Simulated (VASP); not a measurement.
Input of a VASP 6.6.1 run:

File INCAR:

```
  ALGO = Normal
  DIPOL = 0.5 0.5 0.312
  EDIFF = 1E-6
  ENCUT = 520
  GGA = PE
  GGA_COMPAT = F
  IDIPOL = 3
  ISIF = 2
  ISMEAR = -1
  LASPH = T
  LCHARG = F
  LDIPOL = T
  LREAL = F
  LWAVE = F
  NBANDS = 20
  NELM = 120
  NELMDL = -8
  PREC = Accurate
  SIGMA = 0.001
```

The input KPOINTS:

```
k-points
0
Gamma
  6 6 1
```

File POSCAR:

```
SnO2
1.0
    3.0620983143      0.0000000000      0.0000000000
   -1.5310491572      2.6518549290      0.0000000000
    0.0000000000      0.0000000000     28.8864204808
Sn O
1 2
Direct
    0.3333333333      0.6666666667      0.3115650832
    0.6666666667      0.3333333333      0.3533667837
    0.6666666667      0.3333333333      0.2697633827
```

Potentials or basis: VASP PAW PBE potentials, release 64 (Sn_d, O).

Launch:

```sh
$ cat potpaw_PBE.64/Sn_d/POTCAR potpaw_PBE.64/O/POTCAR > POTCAR
$ mpirun -np 1 vasp_std > vasp.out
```

Task: Estimate the band gap on the k mesh.

Result: 0.64 eV (least direct gap 1.35 eV).

Task: What does it give for the largest force?

Result: 0.722 eV/Å.

Forces on the atoms (eV/Å):
```
Sn   0.000  0.000  0.000
O    0.000  0.000  0.722
O    0.000  0.000 -0.722
```

Caveat: semilocal functionals underestimate gaps, and a narrow one can read as zero; spin-orbit coupling is left out, which moves the levels of the heavy elements.

The PBE single point behind this (3 atoms in its input) took 39 s on one MPI rank of Intel Xeon Platinum 8375C (Ice Lake). The host was shared with other jobs.
